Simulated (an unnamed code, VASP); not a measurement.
Two plane-wave programs on Al3Pd

```
Al Pd
1.0
     3.96159    0.00000    0.00000
     0.00000    3.96159    0.00000
     0.00000    0.00000    3.96159
Al Pd
3 1
Direct
  0.00000 0.50000 0.50000
  0.50000 0.00000 0.50000
  0.50000 0.50000 0.00000
  0.00000 0.00000 0.00000
```

Alike in both runs: functional PBE; k mesh 12 × 12 × 12; occupations gaussian, width 0.1 eV; no spin polarisation.

The unnamed code relaxed the structure, and its values are those at the end. VASP's run is a single point on that final structure, the one shown.

|  | VASP | unnamed code |
| --- | --- | --- |
| version | VASP 6.6.1 | unnamed code |
| potentials or method | VASP PAW PBE potentials, release 64 (Al, Pd) | scalar-relativistic, plane waves, PAW |
| plane-wave cutoff (eV) | 520 | 420 |
| valence electrons in the cell | 19 | 27 |

```csv
,VASP,unnamed code,unnamed code less VASP
gap on the k mesh at the Fermi level (eV),none,none,-
pressure (GPa),0.0,0.0,+0.03
```

A gap of «none» marks a metal or a gap that the smearing closes. VASP's potentials hold 19 valence electrons a cell and the unnamed code's 27, so a difference there can come from the potentials and not from the codes.

Run times:

|  | unnamed code | VASP |
| --- | --- | --- |
| wall time | 19 s | not given |
| run on | 1 thread | 1 core |
| processor | Arm Neoverse V2 | Intel Xeon 6975P-C (Granite Rapids) |
| launch command | `dft run input.yaml --threads 1 --pin off --max-ram 2560MiB --backend cpu --events-out ev --progress --plain --runs-dir out` | `mpirun -np 1 vasp_std > vasp.out` |

Each run was timed once on a host shared with other jobs, which can slow it. The unnamed code's time covers its whole relaxation, of 4 steps. The unnamed code was a development build. These times show the scale of the cost.
